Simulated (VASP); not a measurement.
Input of a VASP 6.6.1 run:

INCAR

```
SYSTEM = B3Pt
  PREC = Accurate
  ENCUT = 500
  EDIFF = 1E-7
  ISMEAR = 0
  SIGMA = 0.1
  LREAL = .False.
  LASPH = .True.
  NELM = 120
  ALGO = Normal
  ISIF = 3
  LWAVE = .False.
  LCHARG = .False.
  GGA = PE
  IBRION = 2
  NSW = 90
  EDIFFG = -0.04
  GGA_COMPAT = .False.
  NELMIN = 4
```

KPOINTS

```
regular mesh
0
Gamma
  6 6 4
  0 0 0
```

File POSCAR:

```
B3Pt
1.0
    2.5351967600      0.0000000000      0.0000000000
   -1.2675983800      2.1955448000      0.0000000000
    0.0000000000      0.0000000000      6.6457751700
B Pt
3 1
Direct
    0.0000000000      0.0000000000      0.7098112200
    0.0000000000      0.0000000000      0.2901887800
    0.6666666700      0.3333333300      0.5000000000
    0.3333333300      0.6666666700      0.0000000000
```

Potentials or basis: VASP PAW PBE potentials, release 64 (B, Pt).

Run with:

```console
$ cat potpaw_PBE.64/B/POTCAR potpaw_PBE.64/Pt/POTCAR > POTCAR
$ mpirun -np 1 vasp_std > vasp.out
```

Question: What does it give for the band gap on the k mesh?

Answer: Zero (an odd number of electrons rules out a gap without spin polarisation).

Question: Estimate the space group after relaxing (to 0.1 Å).

Answer: P-6m2 (No. 187).

Stress tensor (GPa, compression positive):
```
0.39 0.00 0.00
0.00 0.39 0.00
0.00 0.00 0.25
```

Caveat: the k points lie up to 0.41 Å⁻¹ apart in the final cell, too coarse for converged energies and pressures of a metal; a cell axis changed by over 15 % at a fixed basis, so the end point is rough; spin-orbit coupling is left out, which moves the levels of the heavy elements; an odd number of electrons without spin polarisation forces a metal; a magnetic or distorted state may lie lower.

Time and hardware: the PBE cell relaxation behind this (4 atoms in its input) took 3.4 min on one MPI rank of Intel Xeon (Emerald Rapids). The host was shared with other jobs, which can slow a run.
